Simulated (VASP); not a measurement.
**TePb (zincblende type): relaxation of cell and atoms with PBE**

TePb (zincblende type):

```
Pb Te
1.0
     0.00000    3.00364    3.00364
     3.00364    0.00000    3.00364
     3.00364    3.00364    0.00000
Pb Te
1 1
Direct
  0.00000 0.00000 0.00000
  0.25000 0.25000 0.25000
```

```
Program                : VASP 6.6.1
Task                   : relaxation of cell and atoms
Functional             : PBE
Potentials or basis    : VASP PAW PBE potentials, release 64 (Pb_d, Te)
Cutoff                 : 600 eV
k mesh                 : 12 × 12 × 12
Occupations            : fermi-dirac, width 0.1 eV
Spin                   : no spin polarisation
Target pressure        : 31 GPa
Dipole correction      : no
Further INCAR settings : ALGO = Normal; EDIFF = 1e-06; IBRION = 2; EDIFFG = -0.005; NSW = 60; ISIF = 3
```

```json
{"Relaxed volume": "30.41 Å³/atom", "Relaxed cell": "a = 4.414 Å, b = 4.414 Å, c = 4.414 Å, α = 60.00°, β = 60.00°, γ = 60.00°", "Space group after relaxing (to 0.1 Å)": "F-43m (No. 216)", "Energy change on relaxing (the run minimises the enthalpy)": "-808.8 meV/atom", "Ionic steps": "18", "Pressure after relaxing": "31.0 GPa", "Band gap on the k mesh": "zero (bands 10 and 11 overlap by 1.12 eV)"}
```

The path:
```csv
step,energy change (eV),largest force (eV/Å),pressure (GPa),volume (Å³)
1,0.0000,0.0000,48.74,54.20
2,-3.7448,0.0000,7.03,81.30
3,-1.7796,0.0000,29.27,61.68
4,-1.6340,0.0000,30.84,60.90
5,-1.6071,0.0000,31.12,60.76
6,-1.6074,0.0000,31.12,60.77
7,-1.6082,0.0000,31.13,60.77
8,-1.6082,0.0000,31.11,60.77
9,-1.6082,0.0000,31.11,60.77
10,-1.6082,0.0000,31.11,60.77
11,-1.6082,0.0000,31.11,60.77
12,-1.6083,0.0000,31.11,60.77
13,-1.6085,0.0000,31.11,60.77
14,-1.6088,0.0000,31.11,60.77
15,-1.6093,0.0000,31.11,60.78
16,-1.6105,0.0000,31.09,60.78
17,-1.6129,0.0000,31.06,60.79
18,-1.6175,0.0000,31.01,60.82
```

Final structure:
```yaml
crystal:
  lattice:
    - [0.00000, 3.12129, 3.12129]
    - [3.12129, 0.00000, 3.12129]
    - [3.12129, 3.12129, 0.00000]
  atoms:
    - { symbol: Pb, position: [0.00000, 0.00000, 0.00000] }
    - { symbol: Te, position: [0.25000, 0.25000, 0.25000] }
```

Levels at points of the mesh, in eV from the Fermi level:
```
           k point  band 6  band 7  band 8  band 9  band 10  band 11  band 12  band 13  band 14
(0.00, 0.00, 0.00)  -14.89   -4.58   -2.55   -2.55    -2.55     0.87     0.87     0.87     3.59
(0.50, 0.00, 0.00)  -13.20   -9.58   -3.67   -3.67    -2.64     1.98     1.98     4.49     6.06
(0.50, 0.50, 0.00)  -12.25  -10.45   -5.00   -5.00    -1.24    -0.62     6.29     6.29     6.58
```

Wall time 3.3 min on 1 thread of AMD EPYC 9R45 96-Core Processor (Zen 5), with other jobs on the host, peak memory 0.23 GiB.

Caveat: the cell is relaxed towards a set pressure, so the run minimises the enthalpy, not the energy; spin-orbit coupling is left out, which moves the levels of the heavy elements.
